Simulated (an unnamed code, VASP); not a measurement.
# SiO2 in VASP and in the unnamed code

```
CELL_PARAMETERS angstrom
4.17625 0.00000 0.00000
0.00000 4.17625 0.00000
0.00000 0.00000 2.66812
ATOMIC_POSITIONS crystal
Si 0.00000 0.00000 0.00000
Si 0.50000 0.50000 0.50000
O 0.30581 0.30581 0.00000
O 0.19419 0.80581 0.50000
O 0.69419 0.69419 0.00000
O 0.80581 0.19419 0.50000
```

Alike in both runs: functional r2SCAN; dispersion rVV10; k mesh 6 × 6 × 8; occupations fermi-dirac, width 0.02 eV; no spin polarisation.

The unnamed code relaxed the structure, and its values are those at the end. VASP's run is a single point on that final structure, the one shown.

|  | VASP | unnamed code |
| --- | --- | --- |
| version | VASP 6.6.1 | unnamed code |
| potentials or method | VASP PAW PBE potentials, release 64 (Si, O), cutoff 520 eV | plane waves, PAW |
| valence electrons in the cell | 32 | 32 |

The unnamed code gave:

- pressure (GPa): 0.0
- rms of the force components (eV/Å): 0.002

Q: Which values does VASP return?

A: Pressure (GPa): 0.5; rms of the force components (eV/Å): 0.013.

VASP's potentials were made for PBE, not for r2SCAN.

Cost of the runs:

- unnamed code: 41 s of wall time on 1 thread of an Intel Xeon at 2.3 GHz.

Each run was timed once on a shared host, so it is rough. The unnamed code's time covers its whole relaxation, of 4 steps. The unnamed code was a development build.
